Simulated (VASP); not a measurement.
# ZrB (Fm-3m) in VASP: a series of runs, part 2 of 2

VASP 6.6.1. The steps go on from the part before.

### Step 3. Single point, HSE06

This run uses another cell than the first one, of 12.57 Å³/atom.

POSCAR

```
ZrB
1.0
    0.0000000000      2.3250000000      2.3250000000
    2.3250000000      0.0000000000      2.3250000000
    2.3250000000      2.3250000000      0.0000000000
Zr B
1 1
Direct
    0.0000000000      0.0000000000      0.0000000000
    0.5000000000      0.5000000000      0.5000000000
```

INCAR.step1

```
SYSTEM = ZrB
ALGO = Normal
EDIFF = 1E-5
ENCUT = 420
GGA = PE
GGA_COMPAT = .FALSE.
ISIF = 2
ISMEAR = -1
LASPH = .TRUE.
LCHARG = .FALSE.
LREAL = .FALSE.
LWAVE = .TRUE.
NBANDS = 14
NELM = 120
PREC = Accurate
SIGMA = 0.05
```

INCAR.step2

```
SYSTEM = ZrB
ALGO = Normal
EDIFF = 1E-6
ENCUT = 420
GGA = PE
GGA_COMPAT = .FALSE.
HFSCREEN = 0.2079
ISIF = 2
ISMEAR = -1
ISTART = 1
LASPH = .TRUE.
LCHARG = .FALSE.
LHFCALC = .TRUE.
LREAL = .FALSE.
LWAVE = .FALSE.
NBANDS = 14
NELM = 120
PREC = Accurate
PRECFOCK = Normal
SIGMA = 0.05
```

KPOINTS

```
k-points
0
G
  8 8 8
  0 0 0
```

Potentials or basis: VASP PAW PBE potentials, release 64 (Zr_sv, B).

The run is started by

```
$ cat potpaw_PBE.64/Zr_sv/POTCAR potpaw_PBE.64/B/POTCAR > POTCAR
$ cp INCAR.step1 INCAR
$ mpirun -np 1 vasp_std > vasp.out
$ cp INCAR.step2 INCAR
$ mpirun -np 1 vasp_std > vasp.out
```

OUTCAR:

```text
SYSTEM = ZrB
   EDIFF = 1E-6
   ENCUT = 420
   GGA = PE
   HFSCREEN = 0.2079
   ISIF = 2
   ISMEAR = -1
   ISTART = 1
   LASPH = .TRUE.
   LHFCALC = .TRUE.
   LREAL = .FALSE.
   NELM = 120
   PREC = Accurate
   PRECFOCK = Normal

 ion  position               nearest neighbor table
   1  0.000  0.000  0.000-   2 2.33   2 2.33   2 2.33   2 2.33   2 2.33   2 2.33
   2  0.500  0.500  0.500-   1 2.33   1 2.33   1 2.33   1 2.33   1 2.33   1 2.33

[... 607 lines left out ...]

------------------------ aborting loop because EDIFF is reached ----------------------------------------

  FORCE on cell =-STRESS in cart. coord.  units (eV):
  Direction    XX          YY          ZZ          XY          YZ          ZX
  --------------------------------------------------------------------------------------
  -------------------------------------------------------------------------------------
  Total        5.3601458      5.3601458      5.3601458      0.0000000      0.0000000     -0.0000000
  in kB      341.6554253    341.6554253    341.6554253      0.0000000      0.0000000     -0.0000000
  external PRESSURE =     341.6554253 kB  Pullay stress =       0.0000000 kB

 VOLUME and BASIS-vectors are now :
 -----------------------------------------------------------------------------
  energy-cutoff  :      420.00
  volume of cell :       25.14
      direct lattice vectors                 reciprocal lattice vectors
     0.000000000  2.325000000  2.325000000    -0.215053763  0.215053763  0.215053763
     2.325000000  0.000000000  2.325000000     0.215053763 -0.215053763  0.215053763
     2.325000000  2.325000000  0.000000000     0.215053763  0.215053763 -0.215053763

 POSITION                                       TOTAL-FORCE (eV/Angst)
 -----------------------------------------------------------------------------------
      0.00000      0.00000      0.00000         0.000000     -0.000000      0.000000
      2.32500      2.32500      2.32500        -0.000000      0.000000     -0.000000
 -----------------------------------------------------------------------------------
    total drift:                                0.000000      0.000000      0.000000

  FREE ENERGIE OF THE ION-ELECTRON SYSTEM (eV)
  ---------------------------------------------------
  free  energy   TOTEN  =       -17.6438090866 eV

  energy  without entropy=      -17.6361842412  energy(sigma->0) =      -17.63999666
```

OSZICAR.step1:

```text
N       E                     dE             d eps       ncg     rms          rms(c)
DAV:   1     0.735896419939E+02    0.73590E+02   -0.70305E+03   820   0.880E+02
DAV:   2    -0.144380396106E+02   -0.88028E+02   -0.83969E+02  1016   0.252E+02
DAV:   3    -0.172433792965E+02   -0.28053E+01   -0.27800E+01  1170   0.378E+01
DAV:   4    -0.173168938919E+02   -0.73515E-01   -0.73506E-01   980   0.520E+00
DAV:   5    -0.173183426615E+02   -0.14488E-02   -0.14487E-02  1212   0.575E-01    0.234E+01
DAV:   6    -0.155872220025E+02    0.17311E+01   -0.24331E+00   954   0.142E+01    0.883E+00
DAV:   7    -0.155728000064E+02    0.14422E-01   -0.28706E-01  1148   0.387E+00    0.363E+00
DAV:   8    -0.155786925314E+02   -0.58925E-02   -0.32314E-02  1014   0.166E+00    0.519E-01
DAV:   9    -0.155776410198E+02    0.10515E-02   -0.34762E-03   920   0.429E-01    0.159E-01
DAV:  10    -0.155777207698E+02   -0.79750E-04   -0.38585E-04   926   0.229E-01    0.433E-02
DAV:  11    -0.155777172903E+02    0.34795E-05   -0.18009E-05   912   0.347E-02
   1 F= -.15577717E+02 E0= -.15572175E+02  d E =-.110848E-01
```

Run time: 2.2 h. Hardware: 1 thread of Oxide Virtual Turin-like, shared host; peak memory 0.23 GiB.

Results:

| Quantity | Value |
| --- | --- |
| Free energy | -17.6438 eV |
| Pressure | 34.2 GPa |
| Band gap on the k mesh | zero (an odd number of electrons rules out a gap without spin polarisation) |

Levels at points of the mesh, in eV from the Fermi level:
| k point | band 4 | band 5 | band 6 | band 7 | band 8 | band 9 | band 10 | band 11 | band 12 | band 13 |
| --- | --- | --- | --- | --- | --- | --- | --- | --- | --- | --- |
| (0.00, 0.00, 0.00) | -26.63 | -9.81 | 2.48 | 2.48 | 2.48 | 4.22 | 4.22 | 4.33 | 4.33 | 4.33 |
| (0.50, 0.00, 0.00) | -26.72 | -4.97 | -4.55 | -1.73 | -1.73 | 6.70 | 6.70 | 8.40 | 8.80 | 14.78 |
| (0.50, 0.50, 0.00) | -26.99 | -7.69 | -1.27 | -0.83 | 2.80 | 2.80 | 6.15 | 7.95 | 7.95 | 11.63 |

Caveat: the cell stands under pressure; the PAW data sets were made with another functional, which shifts forces and pressure a little; an odd number of electrons without spin polarisation forces a metal; a magnetic or distorted state may lie lower.

### Step 4. Relaxation of cell and atoms, BLYP

This run uses another cell than the first one, of 12.57 Å³/atom.

INCAR

```
PREC = Accurate
ENCUT = 600
EDIFF = 1E-6
ISMEAR = -1
SIGMA = 0.05
LREAL = False
LASPH = True
NELM = 80
ALGO = Fast
ISIF = 3
LWAVE = False
LCHARG = False
GGA = B5
ALDAX = 1.0
AGGAX = 1.0
AGGAC = 1.0
ALDAC = 0.0
IBRION = 2
NSW = 60
EDIFFG = -0.01
```

KPOINTS

```
Automatic mesh
0
Gamma
  10 10 10
```

POSCAR is that of step 3.

The run is started by

```
$ cat potpaw_PBE.64/Zr_sv/POTCAR potpaw_PBE.64/B/POTCAR > POTCAR
$ mpirun -np 1 vasp_std > vasp.out
```

Run time: 8 min. Hardware: 1 thread of Oxide Virtual Turin-like, shared host; peak memory 0.14 GiB.

The run converged. Its results:

* Free energy: -14.2105 eV
* Relaxed volume: 15.30 Å³/atom
* Relaxed cell: a = 3.511 Å, b = 3.511 Å, c = 3.511 Å, α = 60.00°, β = 60.00°, γ = 60.00°
* Space group after relaxing (to 0.1 Å): Fm-3m (No. 225)
* Energy gained by relaxing: 307.0 meV/atom
* Ionic steps: 17
* Pressure after relaxing: 0.0 GPa
* Band gap on the k mesh: zero (an odd number of electrons rules out a gap without spin polarisation)

The path:
```tsv
step	energy change (eV)	largest force (eV/Å)	pressure (GPa)	volume (Å³)
1	0.0000	0.0000	42.35	25.14
2	0.1225	0.0000	-22.07	39.26
3	-0.6127	0.0000	-1.40	30.89
4	-0.6140	0.0000	-0.32	30.65
5	-0.6140	0.0000	0.37	30.54
6	-0.6140	0.0000	0.30	30.54
7	-0.6140	0.0000	0.27	30.54
8	-0.6140	0.0000	0.26	30.54
9	-0.6140	0.0000	0.26	30.54
10	-0.6140	0.0000	0.26	30.54
11	-0.6140	0.0000	0.26	30.54
12	-0.6140	0.0000	0.26	30.54
13	-0.6140	0.0000	0.27	30.55
14	-0.6140	0.0000	0.23	30.55
15	-0.6140	0.0000	0.20	30.56
16	-0.6140	0.0000	0.18	30.57
17	-0.6140	0.0000	-0.03	30.60
```

Final structure:
```
Zr B
1.0
     0.00000    2.48248    2.48248
     2.48248    0.00000    2.48248
     2.48248    2.48248    0.00000
Zr B
1 1
Direct
  0.00000 0.00000 0.00000
  0.50000 0.50000 0.50000
```

Levels at points of the mesh, in eV from the Fermi level:
```tsv
k point	band 4	band 5	band 6	band 7	band 8	band 9	band 10	band 11
(0.00, 0.00, 0.00)	-25.59	-7.83	1.70	1.70	1.70	2.95	2.95	3.26
(0.50, 0.00, 0.00)	-25.63	-4.25	-3.58	-1.14	-1.14	4.49	4.49	5.70
(0.50, 0.50, 0.00)	-25.75	-6.02	-0.72	-0.60	1.94	1.94	4.24	5.32
```

Caveat: the volume moved by over 15 % at a fixed basis, so the end points are rough; the PAW data sets were made with another functional, which shifts forces and pressure a little; an odd number of electrons without spin polarisation forces a metal; a magnetic or distorted state may lie lower.

### Step 5. Single point, PBE-based screened hybrid with 15 % exact exchange

This run uses another cell than the first one, of 12.57 Å³/atom.

POSCAR is that of step 4.

INCAR.step1

```
SYSTEM = ZrB
PREC = Accurate ; ENCUT = 520
EDIFF = 1E-5 ; ISMEAR = -1
SIGMA = 0.05 ; LREAL = .False.
LASPH = .True. ; NELM = 60
ALGO = Normal ; ISIF = 2
LWAVE = .True. ; LCHARG = .False.
GGA = PE ; NBANDS = 14
```

INCAR.step2

```
SYSTEM = ZrB
PREC = Accurate ; ENCUT = 520
EDIFF = 1E-6 ; ISMEAR = -1
SIGMA = 0.05 ; LREAL = .False.
LASPH = .True. ; NELM = 60
ALGO = Normal ; ISIF = 2
LWAVE = .False. ; LCHARG = .False.
GGA = PE ; LHFCALC = .True.
AEXX = 0.15 ; HFSCREEN = 0.2078699
PRECFOCK = Normal ; ISTART = 1
NBANDS = 14
```

KPOINTS

```
regular mesh
0
Gamma
  6 6 6
  0 0 0
```

The run is started by

```
$ cat potpaw_PBE.64/Zr_sv/POTCAR potpaw_PBE.64/B/POTCAR > POTCAR
$ cp INCAR.step1 INCAR
$ mpirun -np 1 vasp_std > vasp.out
$ cp INCAR.step2 INCAR
$ mpirun -np 1 vasp_std > vasp.out
```

Wall time 9.9 min (1 thread of Oxide Virtual Turin-like, shared host); peak memory 0.22 GiB.

Results (log left out):

- Free energy: -16.8308 eV
- Pressure: 34.4 GPa
- Band gap on the k mesh: zero (an odd number of electrons rules out a gap without spin polarisation)

Levels at points of the mesh, in eV from the Fermi level:
```tsv
k point	band 5	band 6	band 7	band 8	band 9	band 10	band 11	band 12
(0.00, 0.00, 0.00)	-8.98	2.50	2.50	2.50	4.25	4.25	4.36	4.36
(0.50, 0.00, 0.00)	-4.42	-3.94	-1.36	-1.36	6.57	6.57	8.22	8.82
(0.50, 0.50, 0.00)	-6.97	-0.98	-0.38	2.94	2.94	6.12	7.78	7.78
```

Caveat: the k points lie up to 0.39 Å⁻¹ apart, too coarse for converged energies and pressures of a metal; the PAW data sets were made with another functional, which shifts forces and pressure a little; an odd number of electrons without spin polarisation forces a metal; a magnetic or distorted state may lie lower.

### Step 6. The runs side by side

| task | level | potentials or basis | U | cell | k mesh | cutoff (eV) | grid for exact exchange (PRECFOCK) | share of exact exchange | screening parameter | gap on the mesh (eV) | pressure (GPa) |
| --- | --- | --- | --- | --- | --- | --- | --- | --- | --- | --- | --- |
| single point | LDA+U | VASP PAW LDA potentials, release 64 (Zr_sv, B_h) | Zr d U = 1.0 eV | a = 3.423 Å, angles 60.0°, 2 atoms | 10 × 10 × 10 | 1230 | - | - | - | none | 1.4 |
| single point | HSE06 | VASP PAW PBE potentials, release 64 (Zr_sv, B) | - | a = 3.288 Å, angles 60.0°, 2 atoms | 8 × 8 × 8 | 420 | Normal | 0.25 | 0.2079 1/Å | none | 34.2 |
| relaxation of cell and atoms | BLYP | VASP PAW PBE potentials, release 64 (Zr_sv, B) | - | relaxed from a = 3.288 Å, angles 60.0°, 2 atoms | 10 × 10 × 10 | 600 | - | - | - | none | 0.0 |
| single point | PBE-based screened hybrid with 15 % exact exchange | VASP PAW PBE potentials, release 64 (Zr_sv, B) | - | a = 3.288 Å, angles 60.0°, 2 atoms | 6 × 6 × 6 | 520 | Normal | 0.15 | 0.20787 1/Å | none | 34.4 |

Alike in all rows: no spin polarisation; smearing fermi-dirac 0.05 eV.

Caveats: some runs use coarse meshes; an odd number of electrons without spin polarisation forces a metal; a magnetic or distorted state may lie lower; the PAW data sets were made with another functional, which shifts forces and pressure a little (at least some runs); U without spin polarisation on a metal has little footing (at least some runs); the U is typed as a test and isn't derived for this compound (at least some runs); the cell stands under pressure (at least some runs); the volume moved by over 15 % at a fixed basis, so the end points are rough (at least some runs).

Absolute energies hang on the potentials; compare differences alone.
